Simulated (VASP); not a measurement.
# Cs3LuO3 in VASP: notebook

Cs3LuO3 is run at these levels: PBE; tasks: single point.

Everything below comes from runs of VASP 6.6.1. Logs are shortened: lines on timing, memory, paths and dates and some standing lists are left out, and cuts for length are marked.

### Step 1. The cell of the first run

It takes space group Pm-3m (No. 221, cubic). Conventional cell: a = 5.590 Å, b = 5.590 Å, c = 5.590 Å, α = 90.00°, β = 90.00°, γ = 90.00°. Cs (site symmetry 4/mmm) has 4 O at 2.80 Å within 3.7 Å. Within 3.7 Å of Lu (site symmetry m-3m) lie 6 O at 2.80 Å. O (site symmetry 4/mmm) has 4 Cs at 2.80 Å and 2 Lu at 2.80 Å within 3.7 Å.

The cell was generated, and may not be a known phase.

### Step 2. Single point, PBE

Input file INCAR:

```
PREC     = Accurate       # precision mode
ENCUT    = 600            # plane-wave cutoff, eV
EDIFF    = 1E-6           # SCF threshold, eV
ISMEAR   = 0              # smearing method
SIGMA    = 0.15           # smearing width, eV
LREAL    = F              # projectors in reciprocal space
LASPH    = T              # aspherical terms in the spheres
NELM     = 120            # most SCF steps
ALGO     = Normal         # electronic algorithm
ISIF     = 2              # what is computed and relaxed
LWAVE    = F              # write WAVECAR
LCHARG   = F              # write CHGCAR
GGA      = PE             # functional
NBANDS   = 44             # bands
GGA_COMPAT= F
```

Input file KPOINTS:

```
Automatic mesh
0
Gamma
  2 2 2
```

Input file POSCAR:

```
Cs3LuO3
1.0
    5.5903722966      0.0000000000      0.0000000000
    0.0000000000      5.5903722966      0.0000000000
    0.0000000000      0.0000000000      5.5903722966
Cs Lu O
3 1 3
Direct
    0.0000000000      0.5000000000      0.5000000000
    0.5000000000      0.0000000000      0.5000000000
    0.5000000000      0.5000000000      0.0000000000
    0.0000000000      0.0000000000      0.0000000000
    0.5000000000      0.0000000000      0.0000000000
    0.0000000000      0.5000000000      0.0000000000
    0.0000000000      0.0000000000      0.5000000000
```

Potentials or basis: VASP PAW PBE potentials, release 64 (Cs_sv, Lu, O).

Launch:

```bash
$ cat potpaw_PBE.64/Cs_sv/POTCAR potpaw_PBE.64/Lu/POTCAR potpaw_PBE.64/O/POTCAR > POTCAR
$ mpirun -np 1 vasp_std > vasp.out
```

OUTCAR:

```text
PREC = Accurate
   ENCUT = 600
   EDIFF = 1E-6
   ISMEAR = 0
   LREAL = F
   LASPH = T
   NELM = 120
   ISIF = 2
   GGA = PE

 ion  position               nearest neighbor table
   1  0.000  0.500  0.500-
   2  0.500  0.000  0.500-
   3  0.500  0.500  0.000-
   4  0.000  0.000  0.000-   5 2.80   6 2.80   7 2.80   7 2.80   6 2.80   5 2.80
   5  0.500  0.000  0.000-   4 2.80   4 2.80
   6  0.000  0.500  0.000-   4 2.80   4 2.80
   7  0.000  0.000  0.500-   4 2.80   4 2.80

  LATTYP: Found a simple cubic cell.
 ALAT       =     5.5903722966

  Lattice vectors:

 A1 = (   5.5903722966,   0.0000000000,   0.0000000000)
 A2 = (   0.0000000000,   5.5903722966,   0.0000000000)
 A3 = (   0.0000000000,   0.0000000000,   5.5903722966)

Analysis of symmetry for initial positions (statically):
=====================================================================
 Subroutine PRICEL returns:
 Original cell was already a primitive cell.

 Routine SETGRP: Setting up the symmetry group for a
 simple cubic supercell.

 Subroutine GETGRP returns: Found 48 space group operations
 (whereof 48 operations were pure point group operations)
 out of a pool of 48 trial point group operations.

The static configuration has the point symmetry O_h .

Analysis of symmetry for dynamics (positions and initial velocities):
=====================================================================
 Subroutine PRICEL returns:
 Original cell was already a primitive cell.

 Routine SETGRP: Setting up the symmetry group for a
 simple cubic supercell.

 Subroutine GETGRP returns: Found 48 space group operations
 (whereof 48 operations were pure point group operations)
 out of a pool of 48 trial point group operations.

The dynamic configuration has the point symmetry O_h .

 Subroutine INISYM returns: Found 48 space group operations
 (whereof 48 operations are pure point group operations),
 and found     1 'primitive' translations

----------------------------------------------------------------------------------------

                                     Primitive cell

  volume of cell :     174.7118

  direct lattice vectors                    reciprocal lattice vectors
     5.590372297  0.000000000  0.000000000     0.178878963  0.000000000  0.000000000
     0.000000000  5.590372297  0.000000000     0.000000000  0.178878963  0.000000000
     0.000000000  0.000000000  5.590372297     0.000000000  0.000000000  0.178878963

  length of vectors
     5.590372297  5.590372297  5.590372297     0.178878963  0.178878963  0.178878963

  position of ions in fractional coordinates (direct lattice)
     0.000000000  0.500000000  0.500000000
     0.500000000  0.000000000  0.500000000
     0.500000000  0.500000000  0.000000000
     0.000000000  0.000000000  0.000000000
     0.500000000  0.000000000  0.000000000
     0.000000000  0.500000000  0.000000000
     0.000000000  0.000000000  0.500000000

  ion indices of the primitive-cell ions
   primitive index   ion index
                 1           1
                 2           2
                 3           3
                 4           4
                 5           5
                 6           6
                 7           7

----------------------------------------------------------------------------------------

 KPOINTS: Automatic mesh

Automatic generation of k-mesh.
 Grid dimensions read from file:
 generate k-points for:    2    2    2

 Generating k-lattice:

  Cartesian coordinates                     Fractional coordinates (reciprocal lattice)
     0.089439482  0.000000000  0.000000000     0.500000000  0.000000000  0.000000000
     0.000000000  0.089439482  0.000000000     0.000000000  0.500000000  0.000000000
     0.000000000  0.000000000  0.089439482     0.000000000  0.000000000  0.500000000

  Length of vectors
     0.089439482  0.089439482  0.089439482

  Shift w.r.t. Gamma in fractional coordinates (k-lattice)
     0.000000000  0.000000000  0.000000000

 Subroutine IBZKPT returns following result:
 ===========================================

 Found      4 irreducible k-points:

 Following reciprocal coordinates:
            Coordinates               Weight
  0.000000  0.000000  0.000000      1.000000
  0.500000  0.000000  0.000000      3.000000
  0.500000  0.500000  0.000000      3.000000
  0.500000  0.500000  0.500000      1.000000
   k-points           NKPTS =      4   k-points in BZ     NKDIM =      4   number of bands    NBANDS=     44
   number of dos      NEDOS =    301   number of ions     NIONS =      7
   total plane-waves  NPLWV = 110592
   dimension x,y,z NGX =    48 NGY =   48 NGZ =   48
   dimension x,y,z NGXF=    96 NGYF=   96 NGZF=   96
   ions per type =               3   1   3
   NGX,Y,Z   is equivalent  to a cutoff of  14.27, 14.27, 14.27 a.u.
   NGXF,Y,Z  is equivalent  to a cutoff of  28.55, 28.55, 28.55 a.u.
 SYSTEM =  unknown system
   PREC   = accura    normal or accurate (medium, high low for compatibility)
   ISTART =      0    job   : 0-new  1-cont  2-samecut
   ICHARG =      2    charge: 1-file 2-atom 10-const
   ISPIN  =      1    spin polarized calculation?
   LNONCOLLINEAR =      F non collinear calculations
   LSORBIT =      F    spin-orbit coupling
   LASPH  =      T    aspherical Exc in radial PAW
   ENCUT  =  600.0 eV  44.10 Ry    6.64 a.u.  11.17 11.17 11.17*2*pi/ulx,y,z
   NELM   =    120;   NELMIN=  2; NELMDL= -5     # of ELM steps
   EDIFF  = 0.1E-05   stopping-criterion for ELM
   LREAL  =      F    real-space projection
   EDIFFG = 0.1E-04   stopping-criterion for IOM
   NSW    =      0    number of steps for IOM
   IBRION =     -1    ionic relax: 0-MD 1-quasi-New 2-CG
   NFREE  =      0    steps in history (QN), initial steepest desc. (CG)
   ISIF   =      2    stress and relaxation
   ISYM   =      2    0-nonsym 1-usesym 2-fastsym
   POTIM  = 0.5000    time-step for ionic-motion
   TEBEG  =    0.0;   TEEND  =   0.0 temperature during run
   PSTRESS=    0.0 pullay stress
   NELECT =      70.0000    total number of electrons
   NUPDOWN=      -1.0000    fix difference up-down
   EMIN   =  10.00;   EMAX   =-10.00  energy-range for DOS
   EFERMI =   0.00;   METHOD = LEGACY
   ISMEAR =     0;   SIGMA  =   0.15  broadening in eV -4-tet -1-fermi 0-gaus
   EFERMI_NEDOS =   21; number of points for ismear=-14 and -15
   IALGO  =     38    algorithm
   IMIX   =      4    mixing-type and parameters
     AMIX     =   0.40;   BMIX     =  1.00
     AMIX_MAG =   1.60;   BMIX_MAG =  1.00
  volume/ion in A,a.u.               =      24.96       168.43
  Fermi-wavevector in a.u.,A,eV,Ry     =   1.206887  2.280687 19.817938  1.456577
  Thomas-Fermi vector in A             =   2.342541
   LORBIT       =      0    0 simple, 1 ext, 2 COOP (PROOUT), +10 PAW based schemes
   GGA     = PE    functional components
   LHFCALC =     F    Hartree Fock is set to
   AEXX    =    0.0000 exact exchange contribution
   IVDW    =     0    specifies the selected vdW correction
   LEPSILON=     F    determine dielectric tensor
   LRPA    =     F    only Hartree local field effects (RPA)
 non-spin polarized calculation
 Gauss-broadening in eV      SIGMA  =   0.15
  energy-cutoff  :      600.00
  volume of cell :      174.71
 maximum number of plane-waves:      5856
 NGX is ok and might be reduce to    48

 number of electron      70.0000007 magnetization

 Free energy of the ion-electron system (eV)
  ---------------------------------------------------
  ext. energy  EPLUGINS =         0.00000000
  ---------------------------------------------------
  free energy    TOTEN  =       -29.63349106 eV

  energy without entropy =      -29.63276253  energy(sigma->0) =      -29.63312680

 E-fermi :   2.6285     XC(G=0):  -9.2467

 val. band max:        2.3044690615   @ k =   0.0000   0.0000   0.0000
 cond. band min:       2.9073270647   @ k =   0.0000   0.0000   0.0000
 fundamental gap:      0.6028580031
 Fermi energy:         2.6284884192

 k-point     1 :       0.0000    0.0000    0.0000
  band No.  band energies     occupation
      1     -55.4194      2.00000
      2     -25.9645      2.00000
      3     -25.9645      2.00000
      4     -25.9645      2.00000
      5     -18.9296      2.00000
      6     -18.5081      2.00000
[... 36 lines left out ...]
     43       6.5057      0.00000
     44       6.5057      0.00000

 k-point     2 :       0.5000    0.0000    0.0000
  band No.  band energies     occupation
      1     -55.4194      2.00000
      2     -25.9676      2.00000
      3     -25.9645      2.00000
      4     -25.9645      2.00000
      5     -18.7715      2.00000
      6     -18.6554      2.00000
[... 36 lines left out ...]
     43       7.0931      0.00000
     44       7.0931      0.00000

 k-point     3 :       0.5000    0.5000    0.0000
  band No.  band energies     occupation
      1     -55.4194      2.00000
      2     -25.9674      2.00000
      3     -25.9674      2.00000
      4     -25.9644      2.00000
      5     -18.6299      2.00000
      6     -18.6299      2.00000
[... 36 lines left out ...]
     43       6.8484      0.00000
     44       6.8701      0.00000

 k-point     4 :       0.5000    0.5000    0.5000
  band No.  band energies     occupation
      1     -55.4194      2.00000
      2     -25.9673      2.00000
      3     -25.9673      2.00000
      4     -25.9673      2.00000
      5     -18.6081      2.00000
      6     -18.6081      2.00000
[... 36 lines left out ...]
     43       7.4300      0.00000
     44       7.4300      0.00000

------------------------ aborting loop because EDIFF is reached ----------------------------------------

  FORCE on cell =-STRESS in cart. coord.  units (eV):
  Direction    XX          YY          ZZ          XY          YZ          ZX
  --------------------------------------------------------------------------------------
  -------------------------------------------------------------------------------------
  Total       -0.1101535     -0.1101535     -0.1101535     -0.0000000      0.0000000     -0.0000000
  in kB       -1.0101522     -1.0101522     -1.0101522     -0.0000000      0.0000000     -0.0000000
  external PRESSURE =      -1.0101522 kB  Pullay stress =       0.0000000 kB

 VOLUME and BASIS-vectors are now :
 -----------------------------------------------------------------------------
  energy-cutoff  :      600.00
  volume of cell :      174.71
      direct lattice vectors                 reciprocal lattice vectors
     5.590372297  0.000000000  0.000000000     0.178878963  0.000000000  0.000000000
     0.000000000  5.590372297  0.000000000     0.000000000  0.178878963  0.000000000
     0.000000000  0.000000000  5.590372297     0.000000000  0.000000000  0.178878963

 POSITION                                       TOTAL-FORCE (eV/Angst)
 -----------------------------------------------------------------------------------
      0.00000      2.79519      2.79519         0.000000      0.000000      0.000000
      2.79519      0.00000      2.79519         0.000000      0.000000      0.000000
      2.79519      2.79519      0.00000         0.000000      0.000000      0.000000
      0.00000      0.00000      0.00000         0.000000      0.000000      0.000000
      2.79519      0.00000      0.00000         0.000000      0.000000      0.000000
      0.00000      2.79519      0.00000         0.000000      0.000000      0.000000
      0.00000      0.00000      2.79519         0.000000      0.000000      0.000000
 -----------------------------------------------------------------------------------
    total drift:                                0.000000      0.000000      0.000000

  FREE ENERGIE OF THE ION-ELECTRON SYSTEM (eV)
  ---------------------------------------------------
  free  energy   TOTEN  =       -29.6334910640 eV

  energy  without entropy=      -29.6327625342  energy(sigma->0) =      -29.63312680
```

It took 60 s on 1 thread of Intel Xeon 8481C, shared host; peak memory 0.35 GiB.

What came out:

- Free energy: -29.6335 eV
- Pressure: -0.1 GPa
- Band gap on the k mesh: 0.60 eV

Caveat: the k points lie up to 0.56 Å⁻¹ apart; semilocal functionals underestimate gaps, and a narrow one can read as zero; spin-orbit coupling is left out, which moves the levels of the heavy elements.

### Step 3. Single point, PBE

This run uses another cell than the first one, of 24.73 Å³/atom.

Input file INCAR:

```
PREC = Accurate ; ENCUT = 600
EDIFF = 1E-6 ; ISMEAR = 0
SIGMA = 0.15 ; LREAL = F
LASPH = T ; NELM = 120
ALGO = Normal ; ISIF = 2
LWAVE = F ; LCHARG = T
GGA = PE ; LELF = T
LVHAR = T ; NBANDS = 44
GGA_COMPAT = F
```

Input file KPOINTS:

```
regular mesh
0
Gamma
  2 2 2
```

Input file POSCAR:

```
Cs3LuO3
1.0
    3.9112444428      2.2581580305      3.2664232874
   -3.9112444428      2.2581580305      3.2664232874
    0.0000000000     -4.5163160652      3.2664232845
Cs Lu O
3 1 3
Direct
    0.0000000000      0.0000000000      0.5000000000
    0.5000000000      0.0000000000      0.0000000000
    0.0000000000      0.5000000000      0.0000000000
    0.5000000000      0.5000000000      0.5000000000
    0.5000000000      0.5000000000      0.0000000000
    0.0000000000      0.5000000000      0.5000000000
    0.5000000000      0.0000000000      0.5000000000
```

Potentials or basis: VASP PAW PBE potentials, release 64 (Cs_sv, Lu, O).

Launch:

```bash
$ cat potpaw_PBE.64/Cs_sv/POTCAR potpaw_PBE.64/Lu/POTCAR potpaw_PBE.64/O/POTCAR > POTCAR
$ mpirun -np 1 vasp_std > vasp.out
```

Run time: 65 s. Hardware: 1 thread of Intel Xeon 8481C, shared host; peak memory 0.35 GiB.

It converged, with:

| Quantity | Value |
| --- | --- |
| Free energy | -29.6230 eV |
| Pressure | 0.4 GPa |
| Band gap on the k mesh | 0.60 eV |

Stress tensor (GPa, compression positive):
```
 0.70  0.00  0.00
 0.00  0.70  0.00
 0.00  0.00 -0.33
```

Levels at points of the mesh, in eV from the valence-band top:
```
           k point  band 32  band 33  band 34  band 35  band 36  band 37  band 38  band 39
(0.00, 0.00, 0.00)    -0.06    -0.02     0.00     0.00     0.60     1.25     1.32     1.32
(0.50, 0.00, 0.00)    -0.14    -0.12    -0.09    -0.09     1.64     2.05     2.23     2.62
(0.50, 0.50, 0.00)    -1.54    -1.36    -0.19    -0.19     2.68     2.71     2.86     3.16
(0.50, 0.50, 0.50)    -1.86    -1.49    -1.49    -1.48     2.88     2.88     2.92     3.70
```

Caveat: the k points lie up to 0.56 Å⁻¹ apart; semilocal functionals underestimate gaps, and a narrow one can read as zero; spin-orbit coupling is left out, which moves the levels of the heavy elements.

[end of part 1 of 2]
